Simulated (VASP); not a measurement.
A run of VASP 6.6.1:

INCAR

```
ALGO     = Normal         # electronic algorithm
EDIFF    = 1E-6           # SCF threshold, eV
ENCUT    = 520            # plane-wave cutoff, eV
GGA      = PS             # functional
GGA_COMPAT= F            
ISIF     = 2              # what is computed and relaxed
ISMEAR   = -1             # smearing method
ISYM     = 0            
LASPH    = T              # aspherical terms in the spheres
LCHARG   = T              # write CHGCAR
LELF     = T              # ELF
LREAL    = Auto         
LVHAR    = T            
LWAVE    = F              # write WAVECAR
NBANDS   = 350            # bands
NCORE    = 4            
NELM     = 120            # most SCF steps
PREC     = Accurate       # precision mode
SIGMA    = 0.05           # smearing width, eV
```

File KPOINTS:

```
Automatic mesh
0
Gamma
  1 1 1
  0.25 0.25 0.25
```

POSCAR

```
Al48O71
1.0
    9.5478620000      0.0000000000      0.0000000000
   -4.7739310000      8.2686910000      0.0000000000
    0.0000000000      0.0000000000     13.0135760000
Al O
48 71
Direct
    0.3332350000      0.1668510000      0.1853000000
    0.3332510000      0.6668480000      0.1852190000
    0.8331850000      0.1671050000      0.1853950000
    0.8329610000      0.6664900000      0.1854110000
    0.1667020000      0.3333410000      0.0185140000
    0.1665650000      0.8333240000      0.0186940000
[... 111 lines left out ...]
    0.6664330000      0.4861260000      0.9162990000
    0.6667690000      0.9862540000      0.9165020000
```

Potentials or basis: VASP PAW PBE potentials, release 64 (Al, O).

Launch:

```sh
$ cat potpaw_PBE.64/Al/POTCAR potpaw_PBE.64/O/POTCAR > POTCAR
$ mpirun -np 4 vasp_std > vasp.out
```

Hardware: 4 MPI ranks on AMD EPYC 7R43 64-Core Processor (Zen 3) (shared host).

Problem. How long does it take, and how much memory?

Solution. It took 38 min on 4 MPI ranks on AMD EPYC 7R43 64-Core Processor (Zen 3), on a shared host, peak memory 0.54 GiB a rank. Counts: scf iterations 15, k points 6.
